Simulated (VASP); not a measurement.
# Ge (Fd-3m) in VASP: single point with PBE+D3(BJ)

Aim: the single point of Ge with PBE+D3(BJ).

Program: VASP 6.6.1. These are calculated values, not measurements. Logs are shortened: lines on timing, memory, paths and dates and some standing lists are left out, and cuts for length are marked.

## Step 1: The cell of the first run

It takes space group Fd-3m (No. 227, cubic). Conventional cell: a = 5.700 Å, b = 5.700 Å, c = 5.700 Å, α = 90.00°, β = 90.00°, γ = 90.00°. Within 3.3 Å of Ge (site symmetry -43m) lie 4 Ge at 2.47 Å.

## Step 2: Single point, PBE+D3(BJ)

Contents of INCAR:

```
PREC     = Accurate       # precision mode
ENCUT    = 500            # plane-wave cutoff, eV
EDIFF    = 1E-6           # SCF threshold, eV
ISMEAR   = 0              # smearing method
SIGMA    = 0.1            # smearing width, eV
LREAL    = False          # projectors in reciprocal space
LASPH    = True           # aspherical terms in the spheres
NELM     = 120            # most SCF steps
ALGO     = Normal         # electronic algorithm
ISIF     = 2              # what is computed and relaxed
LWAVE    = False          # write WAVECAR
LCHARG   = False          # write CHGCAR
GGA      = PE             # functional
IVDW     = 12             # dispersion correction
NBANDS   = 21             # bands
GGA_COMPAT= False
```

Contents of KPOINTS:

```
Automatic mesh
0
Gamma
  12 12 12
```

Contents of POSCAR:

```
Ge
1.0
    0.0000000000      2.8498423565      2.8498423565
    2.8498423565      0.0000000000      2.8498423565
    2.8498423565      2.8498423565      0.0000000000
Ge
2
Direct
    0.0000000000      0.0000000000      0.0000000000
    0.2500000000      0.2500000000      0.2500000000
```

Potentials or basis: VASP PAW PBE potentials, release 64 (Ge_d).

On the command line:

```bash
$ cat potpaw_PBE.64/Ge_d/POTCAR > POTCAR
$ mpirun -np 1 vasp_std > vasp.out
```

OUTCAR:

```text
PREC = Accurate
   ENCUT = 500
   EDIFF = 1E-6
   ISMEAR = 0
   LREAL = False
   LASPH = True
   NELM = 120
   ISIF = 2
   GGA = PE
   IVDW = 12
 IVDW          = 12

 ion  position               nearest neighbor table
   1  0.000  0.000  0.000-   2 2.47   2 2.47   2 2.47   2 2.47
   2  0.250  0.250  0.250-   1 2.47   1 2.47   1 2.47   1 2.47

  LATTYP: Found a face centered cubic cell.
 ALAT       =     5.6996847130

  Lattice vectors:

 A1 = (   0.0000000000,   2.8498423565,   2.8498423565)
 A2 = (   2.8498423565,   0.0000000000,   2.8498423565)
 A3 = (   2.8498423565,   2.8498423565,   0.0000000000)

Analysis of symmetry for initial positions (statically):
=====================================================================
 Subroutine PRICEL returns:
 Original cell was already a primitive cell.

 Routine SETGRP: Setting up the symmetry group for a
 face centered cubic supercell.

 Subroutine GETGRP returns: Found 48 space group operations
 (whereof 24 operations were pure point group operations)
 out of a pool of 48 trial point group operations.

The static configuration has the point symmetry T_d .
 The point group associated with its full space group is O_h .

Analysis of symmetry for dynamics (positions and initial velocities):
=====================================================================
 Subroutine PRICEL returns:
 Original cell was already a primitive cell.

 Routine SETGRP: Setting up the symmetry group for a
 face centered cubic supercell.

 Subroutine GETGRP returns: Found 48 space group operations
 (whereof 24 operations were pure point group operations)
 out of a pool of 48 trial point group operations.

The dynamic configuration has the point symmetry T_d .
 The point group associated with its full space group is O_h .

 Subroutine INISYM returns: Found 48 space group operations
 (whereof 24 operations are pure point group operations),
 and found     1 'primitive' translations

----------------------------------------------------------------------------------------

                                     Primitive cell

  volume of cell :      46.2906

  direct lattice vectors                    reciprocal lattice vectors
     0.000000000  2.849842356  2.849842356    -0.175448301  0.175448301  0.175448301
     2.849842356  0.000000000  2.849842356     0.175448301 -0.175448301  0.175448301
     2.849842356  2.849842356  0.000000000     0.175448301  0.175448301 -0.175448301

  length of vectors
     4.030285711  4.030285711  4.030285711     0.303885372  0.303885372  0.303885372

[... 79 lines left out ...]
   NELM   =    120;   NELMIN=  2; NELMDL= -5     # of ELM steps
   EDIFF  = 0.1E-05   stopping-criterion for ELM
   LREAL  =      F    real-space projection
   EDIFFG = 0.1E-04   stopping-criterion for IOM
   NSW    =      0    number of steps for IOM
   IBRION =     -1    ionic relax: 0-MD 1-quasi-New 2-CG
   NFREE  =      0    steps in history (QN), initial steepest desc. (CG)
   ISIF   =      2    stress and relaxation
   ISYM   =      2    0-nonsym 1-usesym 2-fastsym
   POTIM  = 0.5000    time-step for ionic-motion
   TEBEG  =    0.0;   TEEND  =   0.0 temperature during run
   PSTRESS=    0.0 pullay stress
   NELECT =      28.0000    total number of electrons
   NUPDOWN=      -1.0000    fix difference up-down
   EMIN   =  10.00;   EMAX   =-10.00  energy-range for DOS
   EFERMI =   0.00;   METHOD = LEGACY
   ISMEAR =     0;   SIGMA  =   0.10  broadening in eV -4-tet -1-fermi 0-gaus
   EFERMI_NEDOS =   21; number of points for ismear=-14 and -15
   IALGO  =     38    algorithm
   IMIX   =      4    mixing-type and parameters
     AMIX     =   0.40;   BMIX     =  1.00
     AMIX_MAG =   1.60;   BMIX_MAG =  1.00
  volume/ion in A,a.u.               =      23.15       156.19
  Fermi-wavevector in a.u.,A,eV,Ry     =   1.384512  2.616348 26.080641  1.916873
  Thomas-Fermi vector in A             =   2.509009
   LORBIT       =      0    0 simple, 1 ext, 2 COOP (PROOUT), +10 PAW based schemes
   GGA     = PE    functional components
   LHFCALC =     F    Hartree Fock is set to
   AEXX    =    0.0000 exact exchange contribution
   IVDW    =    12    specifies the selected vdW correction
   LEPSILON=     F    determine dielectric tensor
   LRPA    =     F    only Hartree local field effects (RPA)
 non-spin polarized calculation
 Gauss-broadening in eV      SIGMA  =   0.10
  energy-cutoff  :      500.00
  volume of cell :       46.29
 maximum number of plane-waves:      1211
 NGX is ok and might be reduce to    30

 number of electron      28.0000004 magnetization

 Free energy of the ion-electron system (eV)
  ---------------------------------------------------
  ext. energy  EPLUGINS =         0.00000000
  ---------------------------------------------------
  free energy    TOTEN  =        -9.02643941 eV

  energy without entropy =       -9.02623649  energy(sigma->0) =       -9.02633795

 E-fermi :   4.7950     XC(G=0):  -9.8203

 val. band max:        4.7786205863   @ k =   0.0000   0.0000   0.0000
 cond. band min:       4.8966892619   @ k =   0.5000   0.0000   0.0000
 fundamental gap:      0.1180686756
 Fermi energy:         4.7949578258

 k-point     1 :       0.0000    0.0000    0.0000
  band No.  band energies     occupation
      1     -20.0066      2.00000
      2     -20.0066      2.00000
      3     -20.0066      2.00000
      4     -19.9720      2.00000
      5     -19.9720      2.00000
      6     -19.7732      2.00000
[... 565 lines left out ...]
     20      14.3846      0.00000
     21      15.0264      0.00000

 [... further k-points ...]

------------------------ aborting loop because EDIFF is reached ----------------------------------------

 Edisp (eV)   -0.58091

 E8    (eV) :    -0.2603

  FORCE on cell =-STRESS in cart. coord.  units (eV):
  Direction    XX          YY          ZZ          XY          YZ          ZX
  --------------------------------------------------------------------------------------
  -------------------------------------------------------------------------------------
  Total      -0.04221    -0.04221    -0.04221     0.00000    -0.00000     0.00000
  in kB      -1.46099    -1.46099    -1.46099     0.00000    -0.00000     0.00000
  external pressure =       -1.46 kB  Pullay stress =        0.00 kB

 VOLUME and BASIS-vectors are now :
 -----------------------------------------------------------------------------
  energy-cutoff  :      500.00
  volume of cell :       46.29
      direct lattice vectors                 reciprocal lattice vectors
     0.000000000  2.849842356  2.849842356    -0.175448301  0.175448301  0.175448301
     2.849842356  0.000000000  2.849842356     0.175448301 -0.175448301  0.175448301
     2.849842356  2.849842356  0.000000000     0.175448301  0.175448301 -0.175448301

 POSITION                                       TOTAL-FORCE (eV/Angst)
 -----------------------------------------------------------------------------------
      0.00000      0.00000      0.00000        -0.000000     -0.000000     -0.000000
      1.42492      1.42492      1.42492         0.000000      0.000000      0.000000
 -----------------------------------------------------------------------------------
    total drift:                                0.000000     -0.000000      0.000000

  FREE ENERGIE OF THE ION-ELECTRON SYSTEM (eV)
  ---------------------------------------------------
  free  energy   TOTEN  =        -9.6073478804 eV

  energy  without entropy=       -9.6071449612  energy(sigma->0) =       -9.60724642
```

OSZICAR:

```text
N       E                     dE             d eps       ncg     rms          rms(c)
DAV:   1     0.188693449541E+03    0.18869E+03   -0.14159E+04  3419   0.351E+03
DAV:   2     0.185212595605E+02   -0.17017E+03   -0.16505E+03  3049   0.629E+02
DAV:   3    -0.818569486073E+01   -0.26707E+02   -0.26540E+02  3429   0.142E+02
DAV:   4    -0.909191199973E+01   -0.90622E+00   -0.90575E+00  3479   0.306E+01
DAV:   5    -0.910690941881E+01   -0.14997E-01   -0.14997E-01  3407   0.434E+00    0.310E+00
DAV:   6    -0.905303926944E+01    0.53870E-01   -0.20466E-02  3537   0.145E+00    0.184E+00
DAV:   7    -0.902458178817E+01    0.28457E-01   -0.45158E-02  3245   0.194E+00    0.146E-01
DAV:   8    -0.902626576666E+01   -0.16840E-02   -0.59381E-03  3394   0.966E-01    0.418E-02
DAV:   9    -0.902641398864E+01   -0.14822E-03   -0.22747E-04  3440   0.212E-01    0.156E-02
DAV:  10    -0.902643746701E+01   -0.23478E-04   -0.44702E-05  3782   0.702E-02    0.596E-03
DAV:  11    -0.902643941899E+01   -0.19520E-05   -0.64723E-06  3751   0.423E-02    0.162E-03
DAV:  12    -0.902643940721E+01    0.11786E-07   -0.23782E-07  2140   0.964E-03
   1 F= -.96073479E+01 E0= -.96072464E+01  d E =-.202919E-03
```

stdout:

```text
POSCAR found type information on POSCAR Ge
 POSCAR found :  1 types and       2 ions
 scaLAPACK will be used
 LDA part: xc-table for (Slater+PW92), standard interpolation
 POSCAR, INCAR and KPOINTS ok, starting setup
 FFT: planning ... GRIDC
 FFT: planning ... GRID_SOFT
 FFT: planning ... GRID
 WAVECAR not read
 entering main loop
```

It took 40 s on 1 thread of Intel Xeon 8481C, shared host; peak memory 0.2 GiB.

What came out:

```
Free energy                : -9.6073 eV
Pressure                   : -0.1 GPa
Band gap on the k mesh     : zero (filled and empty bands touch)
Dispersion energy per atom : -0.290 eV
```

Caveat: semilocal functionals underestimate gaps, and a narrow one can read as zero.

The gap in the log of VASP goes by the Fermi energy; the results here count the filled bands.